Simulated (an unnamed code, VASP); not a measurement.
**Two plane-wave programs on GaN**

File INCAR:

```
ALGO = Normal
EDIFF = 1E-7
EDIFFG = -0.002
ENCUT = 520
GGA = PS
GGA_COMPAT = F
IBRION = 2
ISIF = 2
ISMEAR = 0
LASPH = T
LCHARG = F
LREAL = F
LWAVE = F
NELM = 120
NELMIN = 4
NSW = 100
PREC = Accurate
SIGMA = 0.01
```

File KPOINTS:

```
k-points
0
Gamma
  6 6 4
```

The input POSCAR:

```
GaN
1.0
    3.1665814858      0.0000000000      0.0000000000
   -1.5832907429      2.7423400098      0.0000000000
    0.0000000000      0.0000000000      5.1593524283
Ga N
2 2
Direct
    0.3333333333      0.6666666667     -0.0008061558
    0.6666666667      0.3333333333      0.4991938442
    0.3333333333      0.6666666667      0.3758061558
    0.6666666667      0.3333333333      0.8758061558
```

Input for the unnamed code:

```yaml
crystal:
  lattice:
    - [3.16658148576, 0.0, 0.0]
    - [-1.58329074288, 2.74234000982, 0.0]
    - [0.0, 0.0, 5.1593524283]
  atoms:
    - { symbol: Ga, position: [0.333333333333, 0.666666666667, -0.000806155842] }
    - { symbol: Ga, position: [0.666666666667, 0.333333333333, 0.499193844158] }
    - { symbol: "N", position: [0.333333333333, 0.666666666667, 0.375806155842] }
    - { symbol: "N", position: [0.666666666667, 0.333333333333, 0.875806155842] }
kpoints:
  mp_grid: { grid: [6, 6, 4] }
scf:
  occupations: { method: fixed }
hamiltonian:
  xc: pbesol
  pseudopotentials: { kind: paw }
relax:
  f_tol: 0.002
  max_steps: 80
output:
  forces: true
  stress: true
  write_density: true
  write_potential: true
  elf: true
  volumetric_format: npy
```

Change from the starting cell: volume scaled by 0.985, atoms relaxed by PAW.

Alike in both runs: task relaxation of the atoms; functional PBEsol; k mesh 6 × 6 × 4; no spin polarisation.

|  | VASP | unnamed code |
| --- | --- | --- |
| version | VASP 6.6.1 | unnamed code |
| potentials or method | VASP PAW PBE potentials, release 64 (Ga_d, N) | PAW with the unnamed code's default frozen-core files, scalar-relativistic |
| plane-wave cutoff (eV) | 520 | 420 |
| occupations | gaussian, width 0.01 eV | fixed |
| valence electrons in the cell | 36 | 36 |

|  | VASP | unnamed code | unnamed code less VASP |
| --- | --- | --- | --- |
| gap on the k mesh at the Fermi level, each at its own relaxed structure (eV) | 1.99 | 1.97 | -0.020 |

VASP's potentials were made for PBE, not for PBEsol. The unnamed code's warnings: stress scf threshold loose.

Cost of the runs:

|  | unnamed code | VASP |
| --- | --- | --- |
| wall time | 4.9 s | not given |
| run on | 1 thread | 1 core |
| processor | Intel Xeon Platinum 8259CL (Skylake/Cascade Lake) | Intel Xeon 8259CL |
| launch command | `dft run input.yaml --threads 1 --pin off --max-ram 3072MiB --backend cpu --events-out ev --progress --plain --runs-dir out` | `mpirun -np 1 vasp_std > vasp.out` |

Each run was timed once on a shared host, so it is rough. The unnamed code's time covers its whole relaxation, of 3 steps. The unnamed code was a development build. These times show the scale of the cost.
